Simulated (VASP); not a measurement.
Input of a VASP 6.6.1 run:

INCAR

```
PREC = Accurate ; ENCUT = 520
EDIFF = 1E-6 ; ISMEAR = 0
SIGMA = 0.02 ; LREAL = Auto
LASPH = True ; NELM = 100
ALGO = Normal ; ISIF = 2
LWAVE = False ; LCHARG = True
GGA = PE ; LELF = True
LVHAR = True ; NBANDS = 52
NELECT = 74.0
```

Contents of KPOINTS:

```
Automatic mesh
0
Gamma
  2 2 2
```

POSCAR

```
CuSi16
1.0
    0.0000000000      5.4300000000      5.4300000000
    5.4300000000      0.0000000000      5.4300000000
    5.4300000000      5.4300000000      0.0000000000
Si Cu
16 1
Direct
    0.0065567219      0.0062399632     -0.0257629834
    0.1216784530      0.1223697974      0.1169876611
    0.0011007366      0.0013244936      0.4897705341
    0.1315276243      0.1315217311      0.6030867403
   -0.0145728361      0.5045151934      0.0007376611
    0.1263953959      0.6352848987      0.1198952118
   -0.0011127993      0.5041465009      0.4919393186
    0.1136041436      0.6286820442      0.6268107735
    0.5041933702     -0.0138775322      0.0007858195
    0.6354883057      0.1268190608      0.1197183241
    0.5042074586     -0.0009538674      0.4918203499
    0.6284382136      0.1137965930      0.6269767035
    0.5102360037      0.5101290055      0.0075544199
    0.6176709945      0.6185807551      0.1630849908
    0.4870905157      0.4872247698      0.5347093002
    0.6265123389      0.6266723757      0.6331965009
    0.3498096685      0.3500945672      0.9612584715
```

Potentials or basis: VASP PAW PBE potentials, release 64 (Si, Cu).

Command:

```bash
$ cat potpaw_PBE.64/Si/POTCAR potpaw_PBE.64/Cu/POTCAR > POTCAR
$ mpirun -np 1 vasp_std > vasp.out
```

Estimate the largest force.

0.035 eV/Å.

Forces in eV/Å, atoms in the order of the input:
```
Si   0.001 -0.004  0.008
Si   0.008  0.020 -0.026
Si  -0.003 -0.001 -0.002
Si   0.001 -0.001  0.006
Si   0.021 -0.002  0.018
Si   0.010 -0.006 -0.019
Si  -0.010  0.009 -0.002
Si   0.011 -0.003  0.004
Si   0.002  0.019  0.010
Si  -0.015  0.015 -0.028
Si   0.007 -0.010 -0.002
Si  -0.007  0.006  0.007
Si  -0.003 -0.017 -0.004
Si  -0.019 -0.006 -0.003
Si   0.009  0.005  0.012
Si  -0.005 -0.006 -0.001
Cu  -0.007 -0.017  0.021
```

Caveat: the k points lie up to 0.50 Å⁻¹ apart; the cell carries a net charge on a neutralising background, which shifts energy and pressure.

The PBE single point behind this (17 atoms in its input) took 6.7 min (wall time) on one MPI rank of Intel Xeon Platinum 8259CL (Skylake/Cascade Lake). The host was shared with other jobs, which can slow a run.
